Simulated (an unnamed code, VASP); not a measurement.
**WC in VASP and in the unnamed code**

```
C W
1.0
     2.84708    0.00000    0.00000
     0.00000    7.73028    0.00000
     0.00000    0.00000   24.88253
C W
11 11
Direct
  0.50000 0.55961 0.30906
  0.50000 0.92170 0.34727
  0.50000 0.28670 0.37817
  0.50000 0.64441 0.41680
  0.50000 0.00248 0.45518
  0.50000 0.35933 0.49370
  0.50000 0.71494 0.53120
  0.50000 0.07384 0.57010
  0.50000 0.43021 0.60993
  0.50000 0.78149 0.64495
  0.50000 0.11485 0.68018
  0.00000 0.37354 0.31718
  0.00000 0.71898 0.35247
  0.00000 0.07049 0.39002
  0.00000 0.42974 0.42945
  0.00000 0.78746 0.46752
  0.00000 0.14587 0.50621
  0.00000 0.50169 0.54485
  0.00000 0.85860 0.58204
  0.00000 0.21430 0.62297
  0.00000 0.57924 0.65726
  0.00000 0.93054 0.69349
```

Alike in both runs: functional PBE; k mesh 12 × 5 × 1; occupations gaussian, width 0.1 eV; no spin polarisation.

The unnamed code relaxed the structure, and its values are those at the end. VASP's run is a single point on that final structure, the one shown.

|  | VASP | unnamed code |
| --- | --- | --- |
| version | VASP 6.6.1 | unnamed code |
| potentials or method | VASP PAW PBE potentials, release 64 (C, W_sv) | scalar-relativistic, plane waves, PAW |
| plane-wave cutoff (eV) | 520 | 420 |
| valence electrons in the cell | 198 | 198 |

```tsv
	VASP	unnamed code	unnamed code less VASP
gap on the k mesh at the Fermi level (eV)	none	none	-
rms of the force components (eV/Å)	0.015	0.001	-0.0142
```

A gap of «none» marks a metal or a gap that the smearing closes. The unnamed code's warnings: xc potential rough in thin density.

Spin-orbit coupling is off throughout.

How long it took:

- unnamed code: 261 s of wall time on 8 threads of an Intel Xeon at 2.5 GHz (Skylake/Cascade Lake), started by `dft run input.yaml --threads 8 --pin off --max-ram 15360MiB --backend cpu --events-out ev --progress --plain --runs-dir out`.

Each run was timed once on a host shared with other jobs, which can slow it. The unnamed code's time covers its whole relaxation, of 6 steps. The unnamed code was a development build. These times show the scale of the cost.
